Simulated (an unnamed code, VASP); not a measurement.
# One calculation of In3GaN4, two programs

```
CELL_PARAMETERS angstrom
6.97147 0.00000 0.00000
-3.48573 6.03747 0.00000
0.00000 0.00000 5.66810
ATOMIC_POSITIONS crystal
In 0.16961 0.83039 0.49908
In 0.66078 0.83039 0.49908
In 0.16961 0.33922 0.49908
In 0.83039 0.66078 0.99908
In 0.33922 0.16961 0.99908
In 0.83039 0.16961 0.99908
Ga 0.66667 0.33333 0.49938
Ga 0.33333 0.66667 0.99938
N 0.17696 0.82304 0.88577
N 0.64608 0.82304 0.88577
N 0.17696 0.35392 0.88577
N 0.66667 0.33333 0.84607
N 0.33333 0.66667 0.34607
N 0.82304 0.64608 0.38577
N 0.35392 0.17696 0.38577
N 0.82304 0.17696 0.38577
```

Alike in both runs: task electric field gradients; functional r2SCAN; k mesh 6 × 6 × 6; occupations fermi-dirac, width 0.05 eV; no spin polarisation.

```csv
,VASP,unnamed code
version,VASP 6.6.1,unnamed code
potentials or method,"VASP PAW PBE potentials, release 64 (In_d, Ga_d, N)","plane-wave PAW, scalar-relativistic"
plane-wave cutoff (eV),520,500
valence electrons in the cell,144,144
```

```tsv
	VASP	unnamed code	unnamed code less VASP
pressure (GPa)	-4.1	-4.6	-0.47
traceless stress, the component that is largest in VASP (GPa)	-0.22	-0.27	-0.058
rms of the force components (eV/Å)	0.028	0.030	+0.0021
size of Vzz on the site where it differs most (V/Å²)	32.5	37.2	+4.64
```

VASP's potentials were made for PBE, not for r2SCAN. Atom by atom the forces differ by 0.012 eV/Å (rms over components).

Time and hardware:

|  | VASP | unnamed code |
| --- | --- | --- |
| wall time | not given | 174 s |
| run on | 1 core | 1 thread |
| processor | AMD EPYC 7R43 (Zen 3) | Arm Neoverse V1 |
| launch command | `mpirun -np 1 vasp_std > vasp.out` | `dft run input.yaml --threads 1 --pin off --max-ram 2560MiB --backend cpu --events-out ev --progress --plain --runs-dir out` |

Each run was timed once on a shared host, so it is rough. A run may also have computed things that aren't shown. The unnamed code was a development build. These times show the scale of the cost.
